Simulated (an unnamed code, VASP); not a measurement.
One calculation of BiTe, two programs

INCAR

```
SYSTEM = BiTe
ALGO     = Normal         ! electronic algorithm
EDIFF    = 1E-6           ! SCF threshold, eV
ENCUT    = 520            ! plane-wave cutoff, eV
GGA      = PS             ! functional
ISIF     = 2              ! what is computed and relaxed
ISMEAR   = 0              ! smearing method
LASPH    = .True.         ! aspherical terms in the spheres
LCHARG   = .True.         ! write CHGCAR
LELF     = .True.         ! ELF
LREAL    = .False.        ! projectors in reciprocal space
LVHAR    = .True.       
LWAVE    = .False.        ! write WAVECAR
NBANDS   = 18             ! bands
NELM     = 80             ! most SCF steps
PREC     = Accurate       ! precision mode
SIGMA    = 0.15           ! smearing width, eV
```

The input KPOINTS:

```
k-points
0
Gamma
  16 16 16
  0 0 0
```

File POSCAR:

```
BiTe
1.0
    0.0359679806      3.1971538327      3.1971538327
    3.1971538327      0.0359679806      3.1971538327
    3.2331218133      3.2331218133      0.0000000000
Bi Te
1 1
Direct
    0.0000000000      0.0000000000      0.0000000000
    0.5000000000      0.5000000000      0.5000000000
```

Input for the unnamed code:

```yaml
crystal:
  lattice:
    - [0.0359679806, 3.1971538327, 3.1971538327]
    - [3.1971538327, 0.0359679806, 3.1971538327]
    - [3.2331218133, 3.2331218133, 0.0]
  atoms:
    - { symbol: Bi, position: [0.0, 0.0, 0.0] }
    - { symbol: Te, position: [0.5, 0.5, 0.5] }
basis:
  ecutwfc: 420
kpoints:
  mp_grid: { grid: [16, 16, 16] }
hamiltonian:
  xc: pbesol
scf:
  occupations: { method: gaussian, width: 0.15 }
output:
  forces: true
  stress: true
  eigenvalues: true
```

Change from the starting cell: strain +0.0225 x Voigt [0, 0, 0, 0, 0, 1], atoms carried along.

Alike in both runs: task single point; functional PBEsol; k mesh 16 × 16 × 16; occupations gaussian, width 0.15 eV; no spin polarisation.

|  | VASP | unnamed code |
| --- | --- | --- |
| version | VASP 6.6.1 | unnamed code |
| potentials or method | VASP PAW PBE potentials, release 64 (Bi_d, Te) | scalar-relativistic, plane waves, PAW |
| plane-wave cutoff (eV) | 520 | 420 |
| valence electrons in the cell | 21 | 31 |

```csv
,VASP,unnamed code,unnamed code less VASP
gap on the k mesh at the Fermi level (eV),none,none,-
pressure (GPa),0.0,0.0,+0.01
```

VASP's potentials were made for PBE, not for PBEsol. A gap of «none» marks a metal or a gap that the smearing closes. VASP's potentials hold 21 valence electrons a cell and the unnamed code's 31, so a difference there can come from the potentials and not from the codes.

Spin-orbit coupling is off throughout.

Time and hardware:

- unnamed code: 43 s of wall time on 1 thread of an Arm Neoverse V1, started by `dft run input.yaml --threads 1 --pin off --max-ram 2560MiB --backend cpu --events-out ev --progress --plain --runs-dir out`.

Each run was timed once on a host shared with other jobs, which can slow it. A time includes anything else that the run computed. The unnamed code was a development build. These times show the scale of the cost.
